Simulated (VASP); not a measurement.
# H2Os (P4/mmm) in VASP: relaxation of cell and atoms with PBE

Aim: the relaxation of cell and atoms of H2Os with PBE.

All numbers are computed with VASP 6.6.1; they aren't measurements. Logs are shortened: lines on timing, memory, paths and dates and some standing lists are left out, and cuts for length are marked.

## 1. The cell of the first run

Symmetry: P4/mmm, No. 123, tetragonal system. The conventional cell has a = 2.570 Å, b = 2.570 Å, c = 4.594 Å, α = 90.00°, β = 90.00°, γ = 90.00°. H (site symmetry 4mm) has 5 H at 1.87 to 2.57 Å and 4 Os at 2.04 Å within 2.6 Å. Os (site symmetry 4/mmm) has 8 H at 2.04 Å and 4 Os at 2.57 Å within 2.7 Å.

The cell was generated, and may not be a known phase.

## 2. Relaxation of cell and atoms, PBE

Input file INCAR:

```
PREC = Accurate
ENCUT = 560
EDIFF = 1E-7
ISMEAR = 0
SIGMA = 0.1
LREAL = F
LASPH = T
NELM = 120
ALGO = Normal
ISIF = 3
LWAVE = F
LCHARG = F
GGA = PE
IBRION = 2
NSW = 100
EDIFFG = -0.01
GGA_COMPAT = F
NELMIN = 4
```

Input file KPOINTS:

```
Automatic mesh
0
Gamma
  18 18 10
```

Input file POSCAR:

```
H2Os
1.0
    2.5699193385      0.0000000000      0.0000000000
    0.0000000000      2.5699193385      0.0000000000
    0.0000000000      0.0000000000      4.5936249678
H Os
2 1
Direct
    0.5000000000      0.5000000000      0.2037238514
    0.5000000000      0.5000000000      0.7962761486
    0.0000000000      0.0000000000      0.0000000000
```

Potentials or basis: VASP PAW PBE potentials, release 64 (H, Os_sv_GW).

On the command line:

```sh
> cat potpaw_PBE.64/H/POTCAR potpaw_PBE.64/Os_sv_GW/POTCAR > POTCAR
> mpirun -np 1 vasp_std > vasp.out
```

OUTCAR:

```text
PREC = Accurate
   ENCUT = 560
   EDIFF = 1E-7
   ISMEAR = 0
   LREAL = F
   LASPH = T
   NELM = 120
   ISIF = 3
   GGA = PE
   IBRION = 2
   NSW = 100
   EDIFFG = -0.01
   NELMIN = 4

 ion  position               nearest neighbor table
   1  0.500  0.500  0.204-   3 2.04   3 2.04   3 2.04   3 2.04
   2  0.500  0.500  0.796-   3 2.04   3 2.04   3 2.04   3 2.04
   3  0.000  0.000  0.000-   1 2.04   2 2.04   1 2.04   2 2.04   1 2.04   2 2.04   1 2.04   2 2.04

  LATTYP: Found a simple tetragonal cell.
 ALAT       =     2.5699193385
 C/A-ratio  =     1.7874588120

  Lattice vectors:

 A1 = (   2.5699193385,   0.0000000000,   0.0000000000)
 A2 = (   0.0000000000,   2.5699193385,   0.0000000000)
 A3 = (   0.0000000000,   0.0000000000,   4.5936249678)

Analysis of symmetry for initial positions (statically):
=====================================================================
 Subroutine PRICEL returns:
 Original cell was already a primitive cell.

 Routine SETGRP: Setting up the symmetry group for a
 simple tetragonal supercell.

 Subroutine GETGRP returns: Found 16 space group operations
 (whereof 16 operations were pure point group operations)
 out of a pool of 16 trial point group operations.

The static configuration has the point symmetry D_4h.

Analysis of symmetry for dynamics (positions and initial velocities):
=====================================================================
 Subroutine PRICEL returns:
 Original cell was already a primitive cell.

 Routine SETGRP: Setting up the symmetry group for a
 simple tetragonal supercell.

 Subroutine GETGRP returns: Found 16 space group operations
 (whereof 16 operations were pure point group operations)
 out of a pool of 16 trial point group operations.

The dynamic configuration has the point symmetry D_4h.

 Subroutine INISYM returns: Found 16 space group operations
 (whereof 16 operations are pure point group operations),
 and found     1 'primitive' translations

----------------------------------------------------------------------------------------

                                     Primitive cell

  volume of cell :      30.3385

  direct lattice vectors                    reciprocal lattice vectors
     2.569919339  0.000000000  0.000000000     0.389117271  0.000000000  0.000000000
     0.000000000  2.569919339  0.000000000     0.000000000  0.389117271  0.000000000
     0.000000000  0.000000000  4.593624968     0.000000000  0.000000000  0.217693000

  length of vectors
     2.569919339  2.569919339  4.593624968     0.389117271  0.389117271  0.217693000

  position of ions in fractional coordinates (direct lattice)
     0.500000000  0.500000000  0.203723851
     0.500000000  0.500000000  0.796276149
     0.000000000  0.000000000  0.000000000

  ion indices of the primitive-cell ions
   primitive index   ion index
                 1           1
                 2           2
                 3           3

----------------------------------------------------------------------------------------

 KPOINTS: Automatic mesh

Automatic generation of k-mesh.
 Grid dimensions read from file:
 generate k-points for:   18   18   10

 Generating k-lattice:

  Cartesian coordinates                     Fractional coordinates (reciprocal lattice)
     0.021617626  0.000000000  0.000000000     0.055555556  0.000000000  0.000000000
     0.000000000  0.021617626  0.000000000     0.000000000  0.055555556  0.000000000
     0.000000000  0.000000000  0.021769300     0.000000000  0.000000000  0.100000000

  Length of vectors
     0.021617626  0.021617626  0.021769300

  Shift w.r.t. Gamma in fractional coordinates (k-lattice)
     0.000000000  0.000000000  0.000000000

 Subroutine IBZKPT returns following result:
 ===========================================

 Found    330 irreducible k-points:

 Following reciprocal coordinates:
            Coordinates               Weight
  0.000000  0.000000  0.000000      1.000000
  0.055556  0.000000  0.000000      4.000000
  0.111111  0.000000  0.000000      4.000000
  0.166667  0.000000  0.000000      4.000000
  0.222222  0.000000  0.000000      4.000000
  0.277778  0.000000  0.000000      4.000000
[... 16 lines left out ...]
  0.277778  0.111111  0.000000      8.000000
  0.333333  0.111111  0.000000      8.000000
 [... further k-points ...]
   k-points           NKPTS =    330   k-points in BZ     NKDIM =    330   number of bands    NBANDS=     13
   number of dos      NEDOS =    301   number of ions     NIONS =      3
   total plane-waves  NPLWV =  14400
   dimension x,y,z NGX =    20 NGY =   20 NGZ =   36
   dimension x,y,z NGXF=    40 NGYF=   40 NGZF=   72
   ions per type =               2   1
   NGX,Y,Z   is equivalent  to a cutoff of  12.94, 12.94, 13.03 a.u.
   NGXF,Y,Z  is equivalent  to a cutoff of  25.88, 25.88, 26.06 a.u.
 SYSTEM =  unknown system
   PREC   = accura    normal or accurate (medium, high low for compatibility)
   ISTART =      0    job   : 0-new  1-cont  2-samecut
   ICHARG =      2    charge: 1-file 2-atom 10-const
   ISPIN  =      1    spin polarized calculation?
   LNONCOLLINEAR =      F non collinear calculations
   LSORBIT =      F    spin-orbit coupling
   LASPH  =      T    aspherical Exc in radial PAW
   ENCUT  =  560.0 eV  41.16 Ry    6.42 a.u.   4.96  4.96  8.86*2*pi/ulx,y,z
   NELM   =    120;   NELMIN=  4; NELMDL= -5     # of ELM steps
   EDIFF  = 0.1E-06   stopping-criterion for ELM
   LREAL  =      F    real-space projection
   EDIFFG = -.1E-01   stopping-criterion for IOM
   NSW    =    100    number of steps for IOM
   IBRION =      2    ionic relax: 0-MD 1-quasi-New 2-CG
   NFREE  =      1    steps in history (QN), initial steepest desc. (CG)
   ISIF   =      3    stress and relaxation
   ISYM   =      2    0-nonsym 1-usesym 2-fastsym
   POTIM  = 0.5000    time-step for ionic-motion
   TEBEG  =    0.0;   TEEND  =   0.0 temperature during run
   PSTRESS=    0.0 pullay stress
   NELECT =      18.0000    total number of electrons
   NUPDOWN=      -1.0000    fix difference up-down
   EMIN   =  10.00;   EMAX   =-10.00  energy-range for DOS
   EFERMI =   0.00;   METHOD = LEGACY
   ISMEAR =     0;   SIGMA  =   0.10  broadening in eV -4-tet -1-fermi 0-gaus
   EFERMI_NEDOS =   21; number of points for ismear=-14 and -15
   IALGO  =     38    algorithm
   IMIX   =      4    mixing-type and parameters
     AMIX     =   0.40;   BMIX     =  1.00
     AMIX_MAG =   1.60;   BMIX_MAG =  1.00
  volume/ion in A,a.u.               =      10.11        68.24
  Fermi-wavevector in a.u.,A,eV,Ry     =   1.375627  2.599559 25.746996  1.892351
  Thomas-Fermi vector in A             =   2.500946
   LORBIT       =      0    0 simple, 1 ext, 2 COOP (PROOUT), +10 PAW based schemes
   GGA     = PE    functional components
   LHFCALC =     F    Hartree Fock is set to
   AEXX    =    0.0000 exact exchange contribution
   IVDW    =     0    specifies the selected vdW correction
   LEPSILON=     F    determine dielectric tensor
   LRPA    =     F    only Hartree local field effects (RPA)
 conjugate gradient relaxation of ions
 non-spin polarized calculation
 Gauss-broadening in eV      SIGMA  =   0.10
  energy-cutoff  :      560.00
  volume of cell :       30.34
 maximum number of plane-waves:       934
 NGX is ok and might be reduce to    20

--------------------------------------- Ionic step        1  -------------------------------------------

 number of electron      18.0000001 magnetization

 Free energy of the ion-electron system (eV)
  ---------------------------------------------------
  ext. energy  EPLUGINS =         0.00000000
  ---------------------------------------------------
  free energy    TOTEN  =       -16.18004783 eV

  energy without entropy =      -16.17098510  energy(sigma->0) =      -16.17551647

------------------------ aborting loop because EDIFF is reached ----------------------------------------

  FORCE on cell =-STRESS in cart. coord.  units (eV):
  Direction    XX          YY          ZZ          XY          YZ          ZX
  --------------------------------------------------------------------------------------
  -------------------------------------------------------------------------------------
  Total        0.2279917      0.2279917     -0.3323710      0.0000000      0.0000000     -0.0000000
  in kB       12.0402379     12.0402379    -17.5525102      0.0000000      0.0000000     -0.0000000
  external PRESSURE =       2.1759886 kB  Pullay stress =       0.0000000 kB
[... 92 lines left out ...]
  FREE ENERGIE OF THE ION-ELECTRON SYSTEM (eV)
  ---------------------------------------------------
  free  energy   TOTEN  =       -16.1831341451 eV

  energy  without entropy=      -16.1741915721  energy(sigma->0) =      -16.17866286

[... ionic steps 4 to 14 ...]

--------------------------------------- Ionic step       15  -------------------------------------------

 number of electron      17.9999999 magnetization

------------------------ aborting loop because EDIFF is reached ----------------------------------------

  FORCE on cell =-STRESS in cart. coord.  units (eV):
  Direction    XX          YY          ZZ          XY          YZ          ZX
  --------------------------------------------------------------------------------------
  -------------------------------------------------------------------------------------
  Total        0.0028349      0.0028349      0.0377654      0.0000000      0.0000000     -0.0000000
  in kB        0.1642342      0.1642342      2.1878445      0.0000000      0.0000000     -0.0000000
  external PRESSURE =       0.8387709 kB  Pullay stress =       0.0000000 kB
[... 59 lines left out ...]
  energy  without entropy=      -16.1841229473  energy(sigma->0) =      -16.18816150

--------------------------------------- Ionic step       17  -------------------------------------------

 number of electron      17.9999999 magnetization

 Free energy of the ion-electron system (eV)
  ---------------------------------------------------
  ext. energy  EPLUGINS =         0.00000000
  ---------------------------------------------------
  free energy    TOTEN  =       -16.19225279 eV

  energy without entropy =      -16.18415831  energy(sigma->0) =      -16.18820555

 E-fermi :   6.0898     XC(G=0): -11.2252

 val. band max:        6.0882149355   @ k =   0.4444   0.2222   0.5000
 cond. band min:       6.0939002589   @ k =   0.5000   0.4444   0.2000
 fundamental gap:      0.0056853234
 Fermi energy:         6.0897739572

 k-point     1 :       0.0000    0.0000    0.0000
  band No.  band energies     occupation
      1     -80.0568      2.00000
      2     -39.3418      2.00000
      3     -39.1043      2.00000
      4     -39.1043      2.00000
      5      -5.4862      2.00000
      6       0.5572      2.00000
      7       2.1897      2.00000
      8       2.8549      2.00000
      9       6.6413      0.00000
     10       6.6413      0.00000
     11       8.1461      0.00000
     12      14.4998      0.00000
     13      17.7645      0.00000
[... 353 lines left out ...]
 k-point    24 :       0.3333    0.1111    0.0000
  band No.  band energies     occupation
      1     -80.0041      2.00000
      2     -39.7891      2.00000
      3     -39.2540      2.00000
      4     -39.1514      2.00000
      5      -2.4038      2.00000
      6       0.5332      2.00000
      7       2.0430      2.00000
      8       4.0131      2.00000
      9       5.4390      2.00000
     10       6.1473      0.41611
     11      10.5851      0.00000
     12      11.5276      0.00000
     13      14.8262      0.00000

 [... further k-points ...]

------------------------ aborting loop because EDIFF is reached ----------------------------------------

  FORCE on cell =-STRESS in cart. coord.  units (eV):
  Direction    XX          YY          ZZ          XY          YZ          ZX
  --------------------------------------------------------------------------------------
  -------------------------------------------------------------------------------------
  Total       -0.0049376     -0.0049376      0.0222409      0.0000000     -0.0000000     -0.0000000
  in kB       -0.2860226     -0.2860226      1.2883623      0.0000000     -0.0000000     -0.0000000
  external PRESSURE =       0.2387724 kB  Pullay stress =       0.0000000 kB
[... 18 lines left out ...]
  FREE ENERGIE OF THE ION-ELECTRON SYSTEM (eV)
  ---------------------------------------------------
  free  energy   TOTEN  =       -16.1922527919 eV

  energy  without entropy=      -16.1841583107  energy(sigma->0) =      -16.18820555

 reached required accuracy - stopping structural energy minimisation
```

Run time: 9 min. Hardware: 1 thread of Intel Xeon 6975P-C (Granite Rapids), shared host; peak memory 0.3 GiB.

What came out:

```yaml
Free_energy: -16.1923 eV
Relaxed_volume: 9.22 Å³/atom
Relaxed_cell: a = 2.586 Å, b = 2.586 Å, c = 4.135 Å, α = 90.00°, β = 90.00°, γ = 90.00°
Space_group_after_relaxing_to_0.1_Å: P4/mmm (No. 123)
Energy_gained_by_relaxing: 4.1 meV/atom
Ionic_steps: 17
Pressure_after_relaxing: 0.0 GPa
Largest_force_after_relaxing: 0.009 eV/Å
Band_gap_on_the_k_mesh: zero (bands 9 and 10 overlap by 2.67 eV)
```

Forces in eV/Å, atoms in the order of the input:
```
H    0.000  0.000  0.009
H    0.000  0.000 -0.009
Os   0.000  0.000  0.000
```

Step by step:
```
step  energy change (eV)  largest force (eV/Å)  pressure (GPa)  volume (Å³)
   1              0.0000                0.0867            0.22        30.34
   2             -0.0028                0.0727           -0.97        30.40
   3             -0.0031                0.0658           -1.53        30.43
   4             -0.0049                0.0217           -0.98        30.25
   5             -0.0059                0.0469           -0.10        29.98
   6             -0.0061                0.0463           -0.11        29.94
   7             -0.0066                0.0446           -0.16        29.84
   8             -0.0077                0.0409           -0.26        29.64
   9             -0.0094                0.0333           -0.44        29.23
  10             -0.0114                0.0153           -0.74        28.41
  11             -0.0098                0.0375           -1.00        26.76
  12             -0.0117                0.0121           -0.78        27.89
  13             -0.0121                0.0173           -0.28        27.76
  14             -0.0121                0.0209            0.07        27.66
  15             -0.0121                0.0211            0.08        27.66
  16             -0.0122                0.0182            0.07        27.66
  17             -0.0122                0.0095            0.02        27.66
```

Final structure:
```
H Os
1.0
     2.58625    0.00000    0.00000
     0.00000    2.58625    0.00000
     0.00000    0.00000    4.13508
H Os
2 1
Direct
  0.50000 0.50000 0.21640
  0.50000 0.50000 0.78360
  0.00000 0.00000 0.00000
```

Levels at points of the mesh, in eV from the Fermi level:
```csv
k point,band 5,band 6,band 7,band 8,band 9,band 10,band 11,band 12,band 13
"(0.00, 0.00, 0.00)",-11.58,-5.53,-3.90,-3.23,0.55,0.55,2.06,8.41,11.67
"(0.50, 0.00, 0.00)",-6.43,-6.32,-5.59,-1.73,-1.30,1.16,6.13,6.43,7.85
"(0.50, 0.50, 0.00)",-9.65,-3.06,-3.06,-0.18,0.20,4.53,4.67,4.67,5.06
"(0.00, 0.00, 0.50)",-11.09,-5.72,-5.52,-2.02,0.46,0.46,2.06,8.31,12.30
"(0.50, 0.00, 0.50)",-7.05,-5.70,-5.48,-1.29,-0.31,1.10,3.23,4.67,6.93
"(0.50, 0.50, 0.50)",-9.49,-3.36,-3.36,-1.11,0.61,4.53,5.91,5.91,6.94
```

Caveat: spin-orbit coupling is left out, which moves the levels of the heavy elements.
